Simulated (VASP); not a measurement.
# NaWO3 (P1) in VASP: single point with LDA

Aim: the single point of NaWO3 with LDA.

Program: VASP 6.6.1. These are calculated values, not measurements. Logs are shortened: lines on timing, memory, paths and dates and some standing lists are left out, and cuts for length are marked.

**1. The cell of the first run**

The typed cell holds 5 atoms: a = 3.860 Å, b = 3.860 Å, c = 3.860 Å, α = 90.00°, β = 90.00°, γ = 90.00°.

**2. Single point, LDA**

The input, INCAR:

```
  PREC = Accurate
  ENCUT = 600
  EDIFF = 1E-6
  ISMEAR = -1
  SIGMA = 0.1
  LREAL = F
  LASPH = T
  NELM = 120
  ALGO = Normal
  ISIF = 2
  LWAVE = F
  LCHARG = F
  NBANDS = 28
  GGA_COMPAT = F
```

The input, KPOINTS:

```
regular mesh
0
Gamma
  4 4 4
```

The input, POSCAR:

```
NaWO3
1.0
    3.8600000000      0.0000000000      0.0000000000
    0.0000000000      3.8600000000      0.0000000000
    0.0000000000      0.0000000000      3.8600000000
Na W O
1 1 3
Direct
    0.0083000000      0.9832600000      0.9755800000
    0.4992300000      0.5254200000      0.4767800000
    0.4569300000      0.5284800000      0.0238600000
    0.9628200000      0.5215100000      0.4864100000
    0.4612200000      0.0062500000      0.5271900000
```

Potentials or basis: VASP PAW LDA potentials, release 64 (Na_pv, W_sv, O).

Launch:

```console
cat potpaw_LDA.64/Na_pv/POTCAR potpaw_LDA.64/W_sv/POTCAR potpaw_LDA.64/O/POTCAR > POTCAR
mpirun -np 1 vasp_std > vasp.out
```

OUTCAR:

```text
PREC = Accurate
   ENCUT = 600
   EDIFF = 1E-6
   ISMEAR = -1
   LREAL = F
   LASPH = T
   NELM = 120
   ISIF = 2

 ion  position               nearest neighbor table
   1  0.008  0.983  0.976-
   2  0.499  0.525  0.477-   3 1.76   4 1.79   5 1.87   5 2.02   4 2.07   3 2.12
   3  0.457  0.528  0.024-   2 1.76   2 2.12
   4  0.963  0.522  0.486-   2 1.79   2 2.07
   5  0.461  0.006  0.527-   2 1.87   2 2.02

  LATTYP: Found a simple cubic cell.
 ALAT       =     3.8600000000

  Lattice vectors:

 A1 = (   3.8600000000,   0.0000000000,   0.0000000000)
 A2 = (   0.0000000000,   3.8600000000,   0.0000000000)
 A3 = (   0.0000000000,   0.0000000000,   3.8600000000)

Analysis of symmetry for initial positions (statically):
=====================================================================
 Subroutine PRICEL returns:
 Original cell was already a primitive cell.

 Routine SETGRP: Setting up the symmetry group for a
 simple cubic supercell.

 Subroutine GETGRP returns: Found  1 space group operations
 (whereof  1 operations were pure point group operations)
 out of a pool of 48 trial point group operations.

The static configuration has the point symmetry C_1 .

Analysis of symmetry for dynamics (positions and initial velocities):
=====================================================================
 Subroutine PRICEL returns:
 Original cell was already a primitive cell.

 Routine SETGRP: Setting up the symmetry group for a
 simple cubic supercell.

 Subroutine GETGRP returns: Found  1 space group operations
 (whereof  1 operations were pure point group operations)
 out of a pool of 48 trial point group operations.

The dynamic configuration has the point symmetry C_1 .

 Subroutine INISYM returns: Found  1 space group operations
 (whereof  1 operations are pure point group operations),
 and found     1 'primitive' translations

----------------------------------------------------------------------------------------

                                     Primitive cell

  volume of cell :      57.5125

  direct lattice vectors                    reciprocal lattice vectors
     3.860000000  0.000000000  0.000000000     0.259067358  0.000000000  0.000000000
     0.000000000  3.860000000  0.000000000     0.000000000  0.259067358  0.000000000
[... 90 lines left out ...]
   NELM   =    120;   NELMIN=  2; NELMDL= -5     # of ELM steps
   EDIFF  = 0.1E-05   stopping-criterion for ELM
   LREAL  =      F    real-space projection
   EDIFFG = 0.1E-04   stopping-criterion for IOM
   NSW    =      0    number of steps for IOM
   IBRION =     -1    ionic relax: 0-MD 1-quasi-New 2-CG
   NFREE  =      0    steps in history (QN), initial steepest desc. (CG)
   ISIF   =      2    stress and relaxation
   ISYM   =      2    0-nonsym 1-usesym 2-fastsym
   POTIM  = 0.5000    time-step for ionic-motion
   TEBEG  =    0.0;   TEEND  =   0.0 temperature during run
   PSTRESS=    0.0 pullay stress
   NELECT =      39.0000    total number of electrons
   NUPDOWN=      -1.0000    fix difference up-down
   EMIN   =  10.00;   EMAX   =-10.00  energy-range for DOS
   EFERMI =   0.00;   METHOD = LEGACY
   ISMEAR =    -1;   SIGMA  =   0.10  broadening in eV -4-tet -1-fermi 0-gaus
   EFERMI_NEDOS =   21; number of points for ismear=-14 and -15
   IALGO  =     38    algorithm
   IMIX   =      4    mixing-type and parameters
     AMIX     =   0.40;   BMIX     =  1.00
     AMIX_MAG =   1.60;   BMIX_MAG =  1.00
  volume/ion in A,a.u.               =      11.50        77.62
  Fermi-wavevector in a.u.,A,eV,Ry     =   1.438277  2.717949 28.145548  2.068639
  Thomas-Fermi vector in A             =   2.557261
   LORBIT       =      0    0 simple, 1 ext, 2 COOP (PROOUT), +10 PAW based schemes
   GGA     = CA    functional components
   LHFCALC =     F    Hartree Fock is set to
   AEXX    =    0.0000 exact exchange contribution
   IVDW    =     0    specifies the selected vdW correction
   LEPSILON=     F    determine dielectric tensor
   LRPA    =     F    only Hartree local field effects (RPA)
 non-spin polarized calculation
  energy-cutoff  :      600.00
  volume of cell :       57.51
 maximum number of plane-waves:      1936
 NGX is ok and might be reduce to    32

 number of electron      39.0000000 magnetization

 Free energy of the ion-electron system (eV)
  ---------------------------------------------------
  ext. energy  EPLUGINS =         0.00000000
  ---------------------------------------------------
  free energy    TOTEN  =       -42.79001066 eV

  energy without entropy =      -42.72665749  energy(sigma->0) =      -42.75833407

 E-fermi :   6.5764     XC(G=0): -11.4027

 val. band max:        6.5596149310   @ k =   0.0000   0.5000   0.2500
 cond. band min:       6.5868558415   @ k =   0.0000   0.0000   0.2500
 fundamental gap:      0.0272409105
 Fermi energy:         6.5764058411

 k-point     1 :       0.0000    0.0000    0.0000
  band No.  band energies     occupation
      1     -69.5315      2.00000
      2     -34.3317      2.00000
      3     -34.2114      2.00000
      4     -34.0553      2.00000
      5     -18.5336      2.00000
      6     -18.5244      2.00000
[... 733 lines left out ...]
     27      14.5177      0.00000
     28      14.7036      0.00000

 [... further k-points ...]

------------------------ aborting loop because EDIFF is reached ----------------------------------------

  FORCE on cell =-STRESS in cart. coord.  units (eV):
  Direction    XX          YY          ZZ          XY          YZ          ZX
  --------------------------------------------------------------------------------------
  -------------------------------------------------------------------------------------
  Total        3.7059962      1.5120907      5.3473306     -0.3720877      0.3001110      0.5222475
  in kB      103.2413420     42.1236999    148.9655027    -10.3655895      8.3604670     14.5487288
  external PRESSURE =      98.1101816 kB  Pullay stress =       0.0000000 kB

 VOLUME and BASIS-vectors are now :
 -----------------------------------------------------------------------------
  energy-cutoff  :      600.00
  volume of cell :       57.51
      direct lattice vectors                 reciprocal lattice vectors
     3.860000000  0.000000000  0.000000000     0.259067358  0.000000000  0.000000000
     0.000000000  3.860000000  0.000000000     0.000000000  0.259067358  0.000000000
     0.000000000  0.000000000  3.860000000     0.000000000  0.000000000  0.259067358

 POSITION                                       TOTAL-FORCE (eV/Angst)
 -----------------------------------------------------------------------------------
      0.03204      3.79538      3.76574         0.032464      0.153683     -0.041497
      1.92703      2.02812      1.84037        -3.529721     -1.623571      4.562983
      1.76375      2.03993      0.09210         0.316445     -0.316962     -4.664867
      3.71649      2.01303      1.87754         2.942146     -0.143537      0.262127
      1.78031      0.02413      2.03495         0.238666      1.930388     -0.118747
 -----------------------------------------------------------------------------------
    total drift:                               -0.000427     -0.000275      0.000248

  FREE ENERGIE OF THE ION-ELECTRON SYSTEM (eV)
  ---------------------------------------------------
  free  energy   TOTEN  =       -42.7900106563 eV

  energy  without entropy=      -42.7266574875  energy(sigma->0) =      -42.75833407
```

OSZICAR:

```text
N       E                     dE             d eps       ncg     rms          rms(c)
DAV:   1     0.460253902990E+03    0.46025E+03   -0.22680E+04  2040   0.180E+03
DAV:   2    -0.122387000343E+02   -0.47249E+03   -0.45346E+03  2176   0.496E+02
DAV:   3    -0.491832700057E+02   -0.36945E+02   -0.36407E+02  2368   0.139E+02
DAV:   4    -0.499308384860E+02   -0.74757E+00   -0.74362E+00  2396   0.208E+01
DAV:   5    -0.499403015947E+02   -0.94631E-02   -0.94594E-02  2336   0.251E+00    0.498E+01
DAV:   6    -0.431472794606E+02    0.67930E+01   -0.25216E+01  2328   0.432E+01    0.150E+01
DAV:   7    -0.428927370885E+02    0.25454E+00   -0.17440E+00  2224   0.998E+00    0.129E+01
DAV:   8    -0.428051413465E+02    0.87596E-01   -0.28294E-01  2360   0.514E+00    0.409E+00
DAV:   9    -0.427914325369E+02    0.13709E-01   -0.26276E-02  2252   0.146E+00    0.862E-01
DAV:  10    -0.427904056222E+02    0.10269E-02   -0.26703E-03  2616   0.383E-01    0.289E-01
DAV:  11    -0.427900226488E+02    0.38297E-03   -0.14593E-03  2384   0.324E-01    0.379E-02
DAV:  12    -0.427900296511E+02   -0.70023E-05   -0.18362E-04  2416   0.947E-02    0.855E-02
DAV:  13    -0.427900108140E+02    0.18837E-04   -0.68511E-05  2296   0.630E-02    0.591E-03
DAV:  14    -0.427900106563E+02    0.15774E-06   -0.36523E-06  1948   0.165E-02
   1 F= -.42790011E+02 E0= -.42758334E+02  d E =-.633532E-01
```

Run time: 42 s. Hardware: 1 thread of Intel Xeon 8481C, shared host; peak memory 0.2 GiB.

Results:

```
Free energy            : -42.7900 eV
Pressure               : 9.8 GPa
Largest force          : 5.993 eV/Å
Band gap on the k mesh : zero (an odd number of electrons rules out a gap without spin polarisation)
```

Forces on the atoms (eV/Å):
```
Na   0.032  0.154 -0.041
W   -3.530 -1.624  4.563
O    0.316 -0.317 -4.665
O    2.942 -0.144  0.262
O    0.239  1.930 -0.119
```

Caveat: the k points lie up to 0.41 Å⁻¹ apart, too coarse for converged energies and pressures of a metal; spin-orbit coupling is left out, which moves the levels of the heavy elements; an odd number of electrons without spin polarisation forces a metal; a magnetic or distorted state may lie lower.

The gap in the log of VASP goes by the Fermi energy; the results here count the filled bands.